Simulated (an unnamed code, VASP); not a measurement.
**One calculation of Ta3NbAl16, two programs**

Contents of INCAR:

```
SYSTEM = Ta3NbAl16
PREC     = Accurate       ! precision mode
ENCUT    = 600            ! plane-wave cutoff, eV
EDIFF    = 1E-7           ! SCF threshold, eV
ISMEAR   = 0              ! smearing method
SIGMA    = 0.1            ! smearing width, eV
LREAL    = Auto         
LASPH    = .TRUE.         ! aspherical terms in the spheres
NELM     = 80             ! most SCF steps
ALGO     = Fast           ! electronic algorithm
ISIF     = 3              ! what is computed and relaxed
LWAVE    = .FALSE.        ! write WAVECAR
LCHARG   = .FALSE.        ! write CHGCAR
GGA      = PE             ! functional
IBRION   = 2              ! ionic algorithm
NSW      = 45             ! ionic steps
EDIFFG   = -0.04          ! ionic threshold
ISYM     = 0
```

Contents of KPOINTS:

```
Automatic mesh
0
G
  3 3 3
  0 0 0
```

File POSCAR:

```
Ta3NbAl16
1.0
   -4.3948422494      4.8823774433     -1.5205110925
   -4.4276383877     -1.4738180711      5.1208449224
    1.4147038325      5.0702698208      5.2759411615
Al Nb Ta
16 1 3
Direct
    0.5034373612      0.5114249243      0.0523322054
    0.5980655798      0.0839971691      0.0518504493
    0.0987255190      0.5995751698      0.0521380797
    0.2220991664      0.2021821706      0.2419879799
    0.7998614026      0.2798859835      0.2595847421
    0.3014800263      0.7985623270      0.2487391457
    0.4068725936      0.4111921086      0.4449356348
    0.4943642950      0.9875619696      0.4559701662
    0.9965427507      0.4818552871      0.4642085585
    0.0996569392      0.1034102335      0.6455696151
    0.9066653710      0.9030472485      0.4410415331
    0.5971084930      0.6052587829      0.6502815511
    0.1852782603      0.6855086764      0.6555775815
    0.3027176679      0.3045926953      0.8434637102
    0.8025474576      0.8118617446      0.8497357270
    0.3883342037      0.9046224436      0.8449282360
    0.7158454800      0.6816159482      0.2515547502
    0.0102547130      0.0186934086      0.0412252597
    0.6923198722      0.1957126525      0.6502541431
    0.8855574600      0.4066316074      0.8713247653
```

Input for the unnamed code:

```yaml
crystal:
  lattice:
    - [-4.3948422494, 4.8823774433, -1.5205110925]
    - [-4.4276383877, -1.4738180711, 5.1208449224]
    - [1.4147038325, 5.0702698208, 5.2759411615]
  atoms:
    - { symbol: Al, position: [0.5034373612, 0.5114249243, 0.0523322054] }
    - { symbol: Al, position: [0.5980655798, 0.0839971691, 0.0518504493] }
    - { symbol: Al, position: [0.098725519, 0.5995751698, 0.0521380797] }
    - { symbol: Al, position: [0.2220991664, 0.2021821706, 0.2419879799] }
    - { symbol: Al, position: [0.7998614026, 0.2798859835, 0.2595847421] }
    - { symbol: Al, position: [0.3014800263, 0.798562327, 0.2487391457] }
    - { symbol: Al, position: [0.4068725936, 0.4111921086, 0.4449356348] }
    - { symbol: Al, position: [0.494364295, 0.9875619696, 0.4559701662] }
    - { symbol: Al, position: [0.9965427507, 0.4818552871, 0.4642085585] }
    - { symbol: Al, position: [0.0996569392, 0.1034102335, 0.6455696151] }
    - { symbol: Al, position: [0.906665371, 0.9030472485, 0.4410415331] }
    - { symbol: Al, position: [0.597108493, 0.6052587829, 0.6502815511] }
    - { symbol: Al, position: [0.1852782603, 0.6855086764, 0.6555775815] }
    - { symbol: Al, position: [0.3027176679, 0.3045926953, 0.8434637102] }
    - { symbol: Al, position: [0.8025474576, 0.8118617446, 0.849735727] }
    - { symbol: Al, position: [0.3883342037, 0.9046224436, 0.844928236] }
    - { symbol: Nb, position: [0.71584548, 0.6816159482, 0.2515547502] }
    - { symbol: Ta, position: [0.010254713, 0.0186934086, 0.0412252597] }
    - { symbol: Ta, position: [0.6923198722, 0.1957126525, 0.6502541431] }
    - { symbol: Ta, position: [0.88555746, 0.4066316074, 0.8713247653] }
  symmetry: { detect: false }
basis:
  ecutwfc: 420
kpoints:
  mp_grid: { grid: [3, 3, 3] }
hamiltonian:
  xc: pbe
scf:
  occupations: { method: gaussian, width: 0.1 }
  lower_state_search: "off"
output:
  forces: true
  stress: true
  eigenvalues: true
relax:
  adjacent_minimum: "off"
  f_tol: 0.04
  max_steps: 25
  cell: { stress_tol: 0.3 }
```

Alike in both runs: task relaxation of cell and atoms; functional PBE; k mesh 3 × 3 × 3; occupations gaussian, width 0.1 eV; no spin polarisation.

|  | VASP | unnamed code |
| --- | --- | --- |
| version | VASP 6.6.1 | unnamed code |
| potentials or method | VASP PAW PBE potentials, release 64 (Al, Nb_sv, Ta_pv) | scalar-relativistic, plane waves, PAW |
| plane-wave cutoff (eV) | 600 | 420 |
| valence electrons in the cell | 94 | 100 |

```csv
,VASP,unnamed code,unnamed code less VASP
"gap on the k mesh at the Fermi level, each at its own relaxed structure (eV)",none,none,-
relaxed volume (Å³/atom),16.44,16.45,+0.010
relaxed length of the cell vector where the two differ most in proportion (Å),7.399,7.411,+0.0118
```

A gap of «none» marks a metal or a gap that the smearing closes. VASP's potentials hold 94 valence electrons a cell and the unnamed code's 100, so a difference there can come from the potentials and not from the codes.

Spin-orbit coupling is off throughout.

How long it took:

- unnamed code: 46 s of wall time on 4 threads of an Intel Xeon Platinum 8259CL (Skylake/Cascade Lake), started by `dft run input.yaml --threads 4 --pin off --max-ram 9216MiB --backend cpu --events-out ev --progress --plain --runs-dir out`.

Each run was timed once on a host shared with other jobs, which can slow it. The unnamed code's time covers its whole relaxation, of 5 steps. The unnamed code was a development build. These times show the scale of the cost.
